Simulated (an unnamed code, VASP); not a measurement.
# Two plane-wave programs on HfTe6Mo

```
Hf Te Mo
1.0
     5.85141    0.00000    0.00000
     0.00000    5.85141    0.00000
     0.00000    0.00000    5.85141
Hf Te Mo
1 6 1
Cartesian
  2.9257 2.9257 2.9257
  1.4446 0.0000 2.9257
  4.4069 0.0000 2.9257
  2.9257 1.4446 0.0000
  2.9257 4.4069 0.0000
  0.0000 2.9257 1.4446
  0.0000 2.9257 4.4069
  0.0000 0.0000 0.0000
```

Change from the starting cell: species swapped into the Al6GeW type (Pm-3, No. 200).

Alike in both runs: functional PBE; k mesh 3 × 3 × 3; occupations gaussian, width 0.2 eV; no spin polarisation.

The unnamed code relaxed the structure, and its values are those at the end. VASP's run is a single point on that final structure, the one shown.

|  | VASP | unnamed code |
| --- | --- | --- |
| version | VASP 6.6.1 | unnamed code |
| potentials or method | VASP PAW PBE potentials, release 64 (Hf_pv, Te, Mo_sv) | scalar-relativistic, plane waves, PAW |
| plane-wave cutoff (eV) | 500 | 420 |
| valence electrons in the cell | 60 | 136 |

The unnamed code gave:

```
gap on the k mesh at the Fermi level (eV) : none
pressure (GPa)                            : -0.1
rms of the force components (eV/Å)        : 0.000
```

Question: Which values does VASP return?

Answer: gap on the k mesh at the Fermi level (eV): none; pressure (GPa): -0.2; rms of the force components (eV/Å): 0.006.

A gap of «none» marks a metal or a gap that the smearing closes. VASP's potentials hold 60 valence electrons a cell and the unnamed code's 136, so a difference there can come from the potentials and not from the codes.

Neither program's run includes spin-orbit coupling.

Cost of the runs:

|  | unnamed code | VASP |
| --- | --- | --- |
| wall time | 31 s | not given |
| run on | 1 thread | 1 core |
| processor | Intel Xeon Platinum 8259CL (Skylake/Cascade Lake) | Intel Xeon 8259CL |
| launch command | `dft run input.yaml --threads 1 --pin off --max-ram 2560MiB --backend cpu --events-out ev --progress --plain --runs-dir out` | `mpirun -np 1 vasp_std > vasp.out` |

Each run was timed once on a host shared with other jobs, which can slow it. The unnamed code's time covers its whole relaxation, of 5 steps. The unnamed code was a development build. These times show the scale of the cost.
